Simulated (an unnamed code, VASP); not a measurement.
**One calculation of HfTi3O8, two programs**

The input INCAR:

```
PREC = Accurate
ENCUT = 600
EDIFF = 1E-6
ISMEAR = 0
SIGMA = 0.1
LREAL = F
LASPH = T
NELM = 120
ALGO = Normal
ISIF = 2
LWAVE = F
LCHARG = F
GGA = PE
NBANDS = 59
GGA_COMPAT = F
```

KPOINTS

```
regular mesh
0
Gamma
  4 4 2
```

Contents of POSCAR:

```
HfTi3O8
1.0
    2.7374429965     -2.7381141551      0.0000000000
    2.7374429965      2.7381141551      0.0000000000
   -0.0027498088      0.0000000000      9.8986772226
Hf Ti O
1 3 8
Direct
    0.1255159516      0.8744840484      0.5000000000
    0.6384236958      0.3615763042      0.0000000000
    0.1288151632      0.4041470812      0.2368806281
    0.5958529188      0.8711848368      0.7631193719
    0.6219780426      0.8737338798      0.9617011130
    0.1261422237      0.3740638048      0.4400395733
    0.6264925757      0.3721420134      0.8001472659
    0.1282454562      0.8718768884      0.2793059834
    0.1262661202      0.3780219574      0.0382988870
    0.6259361952      0.8738577763      0.5599604267
    0.6278579866      0.3735074243      0.1998527341
    0.1281231116      0.8717545438      0.7206940166
```

Input for the unnamed code:

```yaml
crystal:
  lattice:
    - [2.7374429965, -2.7381141551, 0.0]
    - [2.7374429965, 2.7381141551, 0.0]
    - [-0.0027498088, 0.0, 9.8986772226]
  atoms:
    - { symbol: Hf, position: [0.1255159516, 0.8744840484, 0.5] }
    - { symbol: Ti, position: [0.6384236958, 0.3615763042, 0.0] }
    - { symbol: Ti, position: [0.1288151632, 0.4041470812, 0.2368806281] }
    - { symbol: Ti, position: [0.5958529188, 0.8711848368, 0.7631193719] }
    - { symbol: O, position: [0.6219780426, 0.8737338798, 0.961701113] }
    - { symbol: O, position: [0.1261422237, 0.3740638048, 0.4400395733] }
    - { symbol: O, position: [0.6264925757, 0.3721420134, 0.8001472659] }
    - { symbol: O, position: [0.1282454562, 0.8718768884, 0.2793059834] }
    - { symbol: O, position: [0.1262661202, 0.3780219574, 0.038298887] }
    - { symbol: O, position: [0.6259361952, 0.8738577763, 0.5599604267] }
    - { symbol: O, position: [0.6278579866, 0.3735074243, 0.1998527341] }
    - { symbol: O, position: [0.1281231116, 0.8717545438, 0.7206940166] }
basis:
  ecutwfc: 420
kpoints:
  mp_grid: { grid: [4, 4, 2] }
hamiltonian:
  xc: pbe
scf:
  occupations: { method: gaussian, width: 0.1 }
  lower_state_search: "off"
output:
  forces: true
  stress: true
  eigenvalues: true
```

Change from the starting cell: the structure that the rattled cell fell into.

Alike in both runs: task single point; functional PBE; k mesh 4 × 4 × 2; occupations gaussian, width 0.1 eV; no spin polarisation.

```csv
,VASP,unnamed code
version,VASP 6.6.1,unnamed code
potentials or method,"VASP PAW PBE potentials, release 64 (Hf_pv, Ti_sv, O)","scalar-relativistic, plane waves, PAW"
plane-wave cutoff (eV),600,420
valence electrons in the cell,94,110
```

|  | VASP | unnamed code | unnamed code less VASP |
| --- | --- | --- | --- |
| gap on the k mesh at the Fermi level (eV) | 2.25 | 2.26 | +0.017 |
| least direct gap on the mesh (eV) | 2.45 | 2.47 | +0.016 |
| pressure (GPa) | -0.4 | 0.0 | +0.41 |
| traceless stress, the component that is largest in VASP (GPa) | 0.10 | 0.04 | -0.061 |
| rms of the force components (eV/Å) | 0.052 | 0.005 | -0.0472 |

Atom by atom the forces differ by 0.051 eV/Å (rms over components). VASP's potentials hold 94 valence electrons a cell and the unnamed code's 110, so a difference there can come from the potentials and not from the codes.

Spin-orbit coupling is off throughout.

Time and hardware:

- unnamed code: 6.9 s of wall time on 4 threads of an Intel Xeon at 2.5 GHz (Skylake/Cascade Lake), started by `dft run input.yaml --threads 4 --pin off --max-ram 8192MiB --backend cpu --events-out ev --progress --plain --runs-dir out`.

Each time is that of a single run on a host shared with other jobs, which can slow it. A time includes anything else that the run computed. The unnamed code was a development build. These times show the scale of the cost.
